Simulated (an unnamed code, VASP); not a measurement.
ZnCd2Te3: VASP beside the unnamed code

```
Zn Cd Te
1.0
     4.27421    0.00000    0.00000
     0.00000    4.27421    0.00000
     0.00000    0.00000   10.60716
Zn Cd Te
1 2 3
Direct
  0.00000 0.00000 0.00000
  0.50000 0.00000 0.50000
  0.00000 0.50000 0.50000
  0.50000 0.50000 0.70175
  0.50000 0.50000 0.29825
  0.50000 0.50000 0.00000
```

Alike in both runs: functional PBE; k mesh 4 × 4 × 2; occupations gaussian, width 0.1 eV; no spin polarisation.

The unnamed code relaxed the structure, and its values are those at the end. VASP's run is a single point on that final structure, the one shown.

|  | VASP | unnamed code |
| --- | --- | --- |
| version | VASP 6.6.1 | unnamed code |
| potentials or method | VASP PAW PBE potentials, release 64 (Zn, Cd, Te) | scalar-relativistic, plane waves, PAW |
| plane-wave cutoff (eV) | 520 | 420 |
| valence electrons in the cell | 54 | 100 |

The unnamed code gave:

```
gap on the k mesh at the Fermi level (eV) : none
pressure (GPa)                            : -0.1
rms of the force components (eV/Å)        : 0.003
```

Problem. Estimate VASP's values.

Solution. gap on the k mesh at the Fermi level (eV): none; pressure (GPa): 0.0; rms of the force components (eV/Å): 0.014.

A gap of «none» marks a metal or a gap that the smearing closes. VASP's potentials hold 54 valence electrons a cell and the unnamed code's 100, so a difference there can come from the potentials and not from the codes.

The k mesh is coarse, so the values compare programs but aren't converged. Spin-orbit coupling is off throughout.

Cost of the runs:

- unnamed code: 54 s of wall time on 1 thread of an Arm Neoverse V1, started by `dft run input.yaml --threads 1 --pin off --max-ram 2560MiB --backend cpu --events-out ev --progress --plain --runs-dir out`.

Each run was timed once on a host shared with other jobs, which can slow it. The unnamed code's time covers its whole relaxation, of 5 steps. The unnamed code was a development build. These times show the scale of the cost.
